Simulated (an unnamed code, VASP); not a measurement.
## MnO: VASP beside the unnamed code

Contents of INCAR:

```
  PREC = Accurate
  ENCUT = 600
  EDIFF = 1E-6
  ISMEAR = -1
  SIGMA = 0.05
  LREAL = F
  LASPH = T
  NELM = 150
  ALGO = Normal
  ISIF = 3
  LWAVE = F
  LCHARG = F
  ISPIN = 2
  MAGMOM = 4 0
  LORBIT = 11
  LMAXMIX = 4
  GGA = B5
  ALDAX = 1.0
  AGGAX = 1.0
  AGGAC = 1.0
  ALDAC = 0.0
  IVDW = 12
  VDW_S6 = 1.0
  VDW_S8 = 2.6996
  VDW_A1 = 0.4298
  VDW_A2 = 4.2359
  IBRION = 2
  NSW = 80
  EDIFFG = -0.005
```

File KPOINTS:

```
Automatic mesh
0
Gamma
  10 10 10
```

Contents of POSCAR:

```
MnO
1.0
    0.0000000000      2.2239077028      2.2239077028
    2.2239077028      0.0000000000      2.2239077028
    2.2239077028      2.2239077028      0.0000000000
Mn O
1 1
Direct
    0.0000000000      0.0000000000      0.0000000000
    0.5000000000      0.5000000000      0.5000000000
```

The input input.yaml:

```yaml
crystal:
  lattice:
    - [0.0, 2.2239077028, 2.2239077028]
    - [2.2239077028, 0.0, 2.2239077028]
    - [2.2239077028, 2.2239077028, 0.0]
  atoms:
    - { symbol: Mn, position: [0.0, 0.0, 0.0], spin: 4.0 }
    - { symbol: O, position: [0.5, 0.5, 0.5] }
kpoints:
  mp_grid: { grid: [10, 10, 10] }
scf:
  occupations: { method: fermi_dirac, width: 0.05 }
hamiltonian:
  xc: blyp
  dispersion: d3bj
  pseudopotentials: { kind: all_electron, lapw: { basis_error: 0.001 } }
magnetization:
  spin_polarized: true
output:
  forces: true
  stress: true
relax:
  f_tol: 0.005
  max_steps: 60
  cell: {}
```

Alike in both runs: task relaxation of cell and atoms; functional BLYP; dispersion D3(BJ); k mesh 10 × 10 × 10; occupations fermi-dirac, width 0.05 eV; collinear spin.

|  | VASP | unnamed code |
| --- | --- | --- |
| version | VASP 6.6.1 | unnamed code |
| potentials or method | VASP PAW PBE potentials, release 64 (Mn_pv, O), cutoff 600 eV | all-electron LAPW, scalar-relativistic |

|  | VASP | unnamed code | unnamed code less VASP |
| --- | --- | --- | --- |
| net moment per atom (μB) | 2.50 | 2.36 | -0.139 |
| size of the moment on the site where the two differ most (μB) | 4.54 | 4.25 | -0.290 |
| relaxed volume (Å³/atom) | 19.39 | 11.05 | -8.345 |
| relaxed length of the cell vector where the two differ most in proportion (Å) | 3.799 | 3.150 | -0.6498 |

The net moments are unlike, so the other rows may belong to different states. VASP's potentials were made for PBE, not for BLYP. Site moments also hang on the region over which each program counts them. The unnamed code ran all-electron here, and VASP with PAW potentials.

Noted on VASP's run: the volume moved by over 15 %.

Time and hardware:

- unnamed code: 175 s of wall time on 2 threads of an Arm Neoverse V1, started by `dft run input.yaml --threads 2 --pin off --max-ram 6144MiB --backend cpu --events-out ev --progress --plain --runs-dir out`.

Each run was timed once on a shared host, so it is rough. The unnamed code's time covers its whole relaxation, of 28 steps. The unnamed code was a development build. These times show the scale of the cost.
